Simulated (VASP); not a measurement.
# NaGeTe3 (Pm-3m) in VASP: notebook

Runs on NaGeTe3. Level: PBEsol. Tasks: single point.

Everything below comes from runs of VASP 6.6.1. Logs are shortened: lines on timing, memory, paths and dates and some standing lists are left out, and cuts for length are marked.

## Step 1: The cell of the first run

It takes space group Pm-3m (No. 221, cubic). Conventional cell: a = 5.433 Å, b = 5.433 Å, c = 5.433 Å, α = 90.00°, β = 90.00°, γ = 90.00°. Within 5.0 Å of Na (site symmetry m-3m) lie 12 Te at 3.84 Å and 8 Ge at 4.70 Å. Within 3.6 Å of Ge (site symmetry m-3m) lie 6 Te at 2.72 Å. Te (site symmetry 4/mmm) has 2 Ge at 2.72 Å within 3.6 Å.

## Step 2: Single point, PBEsol

Contents of INCAR:

```
SYSTEM = NaGeTe3
  ALGO = Normal
  EDIFF = 1E-6
  ENCUT = 500
  GGA = PS
  GGA_COMPAT = .False.
  ISIF = 2
  ISMEAR = 1
  LASPH = .True.
  LCHARG = .False.
  LREAL = .False.
  LWAVE = .False.
  NBANDS = 28
  NELM = 120
  PREC = Accurate
  SIGMA = 0.1
```

Contents of KPOINTS:

```
k-points
0
Gamma
  5 5 5
  0 0 0
```

Contents of POSCAR:

```
NaGeTe3
1.0
    5.4328038618      0.0000000000      0.0000000000
    0.0000000000      5.4328038618      0.0000000000
    0.0000000000      0.0000000000      5.4328038618
Na Ge Te
1 1 3
Direct
    0.0000000000      0.0000000000      0.0000000000
    0.5000000000      0.5000000000      0.5000000000
    0.5000000000      0.5000000000      0.0000000000
    0.0000000000      0.5000000000      0.5000000000
    0.5000000000      0.0000000000      0.5000000000
```

Potentials or basis: VASP PAW PBE potentials, release 64 (Na_pv, Ge_d, Te).

On the command line:

```sh
cat potpaw_PBE.64/Na_pv/POTCAR potpaw_PBE.64/Ge_d/POTCAR potpaw_PBE.64/Te/POTCAR > POTCAR
mpirun -np 1 vasp_std > vasp.out
```

OUTCAR:

```text
SYSTEM = NaGeTe3
   EDIFF = 1E-6
   ENCUT = 500
   GGA = PS
   ISIF = 2
   ISMEAR = 1
   LASPH = .True.
   LREAL = .False.
   NELM = 120
   PREC = Accurate

 ion  position               nearest neighbor table
   1  0.000  0.000  0.000-
   2  0.500  0.500  0.500-   3 2.72   4 2.72   5 2.72   3 2.72   5 2.72   4 2.72
   3  0.500  0.500  0.000-   2 2.72   2 2.72
   4  0.000  0.500  0.500-   2 2.72   2 2.72
   5  0.500  0.000  0.500-   2 2.72   2 2.72

  LATTYP: Found a simple cubic cell.
 ALAT       =     5.4328038618

  Lattice vectors:

 A1 = (   5.4328038618,   0.0000000000,   0.0000000000)
 A2 = (   0.0000000000,   5.4328038618,   0.0000000000)
 A3 = (   0.0000000000,   0.0000000000,   5.4328038618)

Analysis of symmetry for initial positions (statically):
=====================================================================
 Subroutine PRICEL returns:
 Original cell was already a primitive cell.

 Routine SETGRP: Setting up the symmetry group for a
 simple cubic supercell.

 Subroutine GETGRP returns: Found 48 space group operations
 (whereof 48 operations were pure point group operations)
 out of a pool of 48 trial point group operations.

The static configuration has the point symmetry O_h .

Analysis of symmetry for dynamics (positions and initial velocities):
=====================================================================
 Subroutine PRICEL returns:
 Original cell was already a primitive cell.

 Routine SETGRP: Setting up the symmetry group for a
 simple cubic supercell.

 Subroutine GETGRP returns: Found 48 space group operations
 (whereof 48 operations were pure point group operations)
 out of a pool of 48 trial point group operations.

The dynamic configuration has the point symmetry O_h .

 Subroutine INISYM returns: Found 48 space group operations
 (whereof 48 operations are pure point group operations),
 and found     1 'primitive' translations

----------------------------------------------------------------------------------------

                                     Primitive cell

  volume of cell :     160.3511

  direct lattice vectors                    reciprocal lattice vectors
     5.432803862  0.000000000  0.000000000     0.184067017  0.000000000  0.000000000
     0.000000000  5.432803862  0.000000000     0.000000000  0.184067017  0.000000000
[... 76 lines left out ...]
   EDIFF  = 0.1E-05   stopping-criterion for ELM
   LREAL  =      F    real-space projection
   EDIFFG = 0.1E-04   stopping-criterion for IOM
   NSW    =      0    number of steps for IOM
   IBRION =     -1    ionic relax: 0-MD 1-quasi-New 2-CG
   NFREE  =      0    steps in history (QN), initial steepest desc. (CG)
   ISIF   =      2    stress and relaxation
   ISYM   =      2    0-nonsym 1-usesym 2-fastsym
   POTIM  = 0.5000    time-step for ionic-motion
   TEBEG  =    0.0;   TEEND  =   0.0 temperature during run
   PSTRESS=    0.0 pullay stress
   NELECT =      39.0000    total number of electrons
   NUPDOWN=      -1.0000    fix difference up-down
   EMIN   =  10.00;   EMAX   =-10.00  energy-range for DOS
   EFERMI =   0.00;   METHOD = LEGACY
   ISMEAR =     1;   SIGMA  =   0.10  broadening in eV -4-tet -1-fermi 0-gaus
   EFERMI_NEDOS =   21; number of points for ismear=-14 and -15
   IALGO  =     38    algorithm
   IMIX   =      4    mixing-type and parameters
     AMIX     =   0.40;   BMIX     =  1.00
     AMIX_MAG =   1.60;   BMIX_MAG =  1.00
  volume/ion in A,a.u.               =      32.07       216.42
  Fermi-wavevector in a.u.,A,eV,Ry     =   1.021894  1.931099 14.208108  1.044267
  Thomas-Fermi vector in A             =   2.155543
   LORBIT       =      0    0 simple, 1 ext, 2 COOP (PROOUT), +10 PAW based schemes
   GGA     = PS    functional components
   LHFCALC =     F    Hartree Fock is set to
   AEXX    =    0.0000 exact exchange contribution
   IVDW    =     0    specifies the selected vdW correction
   LEPSILON=     F    determine dielectric tensor
   LRPA    =     F    only Hartree local field effects (RPA)
 non-spin polarized calculation
 Methfessel and Paxton  Order N= 1 SIGMA  =   0.10
  energy-cutoff  :      500.00
  volume of cell :      160.35
 maximum number of plane-waves:      4095
 NGX is ok and might be reduce to    40

 number of electron      38.9999970 magnetization

 Free energy of the ion-electron system (eV)
  ---------------------------------------------------
  ext. energy  EPLUGINS =         0.00000000
  ---------------------------------------------------
  free energy    TOTEN  =       -16.56342717 eV

  energy without entropy =      -16.55593373  energy(sigma->0) =      -16.56092936

 E-fermi :   3.7436     XC(G=0):  -8.7023

 val. band max:        3.7300148802   @ k =   0.4000   0.4000   0.2000
 cond. band min:       3.7848125079   @ k =   0.4000   0.2000   0.2000
 fundamental gap:      0.0547976277
 Fermi energy:         3.7436400986

 k-point     1 :       0.0000    0.0000    0.0000
  band No.  band energies     occupation
      1     -20.9473      2.00000
      2     -20.9473      2.00000
      3     -20.9144      2.00000
      4     -20.9144      2.00000
      5     -20.9144      2.00000
      6     -20.4188      2.00000
[... 299 lines left out ...]
     27      10.3092      0.00000
     28      10.3092      0.00000

------------------------ aborting loop because EDIFF is reached ----------------------------------------

  FORCE on cell =-STRESS in cart. coord.  units (eV):
  Direction    XX          YY          ZZ          XY          YZ          ZX
  --------------------------------------------------------------------------------------
  -------------------------------------------------------------------------------------
  Total        0.2849689      0.2849689      0.2849689      0.0000000      0.0000000     -0.0000000
  in kB        2.8473179      2.8473179      2.8473179      0.0000000      0.0000000     -0.0000000
  external PRESSURE =       2.8473179 kB  Pullay stress =       0.0000000 kB

 VOLUME and BASIS-vectors are now :
 -----------------------------------------------------------------------------
  energy-cutoff  :      500.00
  volume of cell :      160.35
      direct lattice vectors                 reciprocal lattice vectors
     5.432803862  0.000000000  0.000000000     0.184067017  0.000000000  0.000000000
     0.000000000  5.432803862  0.000000000     0.000000000  0.184067017  0.000000000
     0.000000000  0.000000000  5.432803862     0.000000000  0.000000000  0.184067017

 POSITION                                       TOTAL-FORCE (eV/Angst)
 -----------------------------------------------------------------------------------
      0.00000      0.00000      0.00000         0.000000      0.000000      0.000000
      2.71640      2.71640      2.71640         0.000000      0.000000      0.000000
      2.71640      2.71640      0.00000         0.000000      0.000000      0.000000
      0.00000      2.71640      2.71640         0.000000      0.000000      0.000000
      2.71640      0.00000      2.71640         0.000000      0.000000      0.000000
 -----------------------------------------------------------------------------------
    total drift:                               -0.000000      0.000000     -0.000000

  FREE ENERGIE OF THE ION-ELECTRON SYSTEM (eV)
  ---------------------------------------------------
  free  energy   TOTEN  =       -16.5634271748 eV

  energy  without entropy=      -16.5559337343  energy(sigma->0) =      -16.56092936
```

stdout:

```text
POSCAR found type information on POSCAR NaGeTe
 POSCAR found :  3 types and       5 ions
 scaLAPACK will be used
 -----------------------------------------------------------------------------
|                                                                             |
|                                                                             |
|     You enforced a specific xc type in the INCAR file but a different       |
|     I HOPE YOU KNOW WHAT YOU ARE DOING!                                     |
|                                                                             |
 -----------------------------------------------------------------------------

 LDA part: xc-table for (Slater+PW92), standard interpolation
 POSCAR, INCAR and KPOINTS ok, starting setup
 FFT: planning ... GRIDC
 FFT: planning ... GRID_SOFT
 FFT: planning ... GRID
 WAVECAR not read
 entering main loop
```

Run time: 51 s. Hardware: 1 thread of Intel Xeon (Emerald Rapids), shared host; peak memory 0.26 GiB.

What came out:

```yaml
Free_energy: -16.5634 eV
Pressure: 0.3 GPa
Band_gap_on_the_k_mesh: zero (an odd number of electrons rules out a gap without spin polarisation)
```

Caveat: the PAW data sets were made with another functional, which shifts forces and pressure a little; spin-orbit coupling is left out, which moves the levels of the heavy elements; an odd number of electrons without spin polarisation forces a metal; a magnetic or distorted state may lie lower.

## Step 3: Single point, PBEsol

This run uses another cell than the first one, of 31.75 Å³/atom.

Contents of INCAR:

```
  ALGO = Normal
  EDIFF = 1E-6
  ENCUT = 500
  GGA = PS
  GGA_COMPAT = F
  ISIF = 2
  ISMEAR = 1
  LASPH = T
  LCHARG = F
  LREAL = F
  LWAVE = F
  NBANDS = 28
  NELM = 120
  PREC = Accurate
  SIGMA = 0.1
```

Contents of KPOINTS:

```
k-points
0
Gamma
  5 5 5
```

POSCAR: that of step 2 with these lines changed.

```diff
@@ -2,5 +2,5 @@
 1.0
-    5.4328038618      0.0000000000      0.0000000000
-    0.0000000000      5.4328038618      0.0000000000
-    0.0000000000      0.0000000000      5.4328038618
+    5.4146338135      0.0000000000      0.0000000000
+    0.0000000000      5.4146338135      0.0000000000
+    0.0000000000      0.0000000000      5.4146338135
 Na Ge Te
```

Potentials or basis: VASP PAW PBE potentials, release 64 (Na_pv, Ge_d, Te).

On the command line:

```sh
cat potpaw_PBE.64/Na_pv/POTCAR potpaw_PBE.64/Ge_d/POTCAR potpaw_PBE.64/Te/POTCAR > POTCAR
mpirun -np 1 vasp_std > vasp.out
```

Run time: 34 s. Hardware: 1 thread of Intel Xeon 8481C, shared host; peak memory 0.26 GiB.

It converged, with:

| Property | Result |
| --- | --- |
| Free energy | -16.5585 eV |
| Pressure | 0.7 GPa |
| Band gap on the k mesh | zero (an odd number of electrons rules out a gap without spin polarisation) |

Levels at points of the mesh, in eV from the Fermi level:
| k point | band 16 | band 17 | band 18 | band 19 | band 20 | band 21 | band 22 | band 23 | band 24 | band 25 |
| --- | --- | --- | --- | --- | --- | --- | --- | --- | --- | --- |
| (0.00, 0.00, 0.00) | -0.55 | -0.55 | -0.55 | -0.37 | -0.37 | -0.37 | 2.26 | 4.40 | 4.40 | 4.40 |

Caveat: the PAW data sets were made with another functional, which shifts forces and pressure a little; spin-orbit coupling is left out, which moves the levels of the heavy elements; an odd number of electrons without spin polarisation forces a metal; a magnetic or distorted state may lie lower.

The gap in the log of VASP goes by the Fermi energy; the results here count the filled bands.